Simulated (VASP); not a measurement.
Runs of VASP 6.6.1 on Si. Symmetry: Fmmm, No. 69, orthorhombic system. Conventional cell: a = 4.845 Å, b = 5.320 Å, c = 9.286 Å, α = 90.00°, β = 90.00°, γ = 90.00°. Within 3.2 Å of Si (site symmetry m2m) lie 8 Si at 2.42 to 2.90 Å. Within 3.4 Å of Si (site symmetry mm2) lie 12 Si at 2.48 to 3.39 Å. 

| k mesh | gap on the mesh (eV) | pressure (GPa) | largest force (eV/Å) |
| --- | --- | --- | --- |
| 3 × 3 × 3 | none | 3.0 | 0.22 |
| 7 × 7 × 7 | none | (a) | 0.13 |
| 8 × 8 × 8 | none | 3.3 | 0.12 |
| 5 × 5 × 5 | none | 2.4 | 0.18 |
| 2 × 2 × 2 | none | 13.8 | 0.47 |
| 4 × 4 × 4 | none | (b) | 0.19 |

Alike in all rows: task single point; level PBE; potentials or basis VASP PAW PBE potentials, release 64 (Si); no spin polarisation; cell as given; cutoff (eV) 500; smearing methfessel-paxton 0.1 eV.

Estimate the missing entries.

(a) 3.1; (b) 3.9.

Caveats: some runs use coarse meshes; the cell stands under pressure (at least some runs).

A gap of «none» marks levels without a gap at the run's occupations.

Time and hardware: 6 timed runs behind this (PBE single point; inputs of 4 atoms) needed 6.8 to 50 s of wall time each (median 15 s), on one MPI rank of Intel Xeon Platinum 8488C (Sapphire Rapids). Launch command: `mpirun -np 1 vasp_std > vasp.out`. The hosts were shared with other jobs.
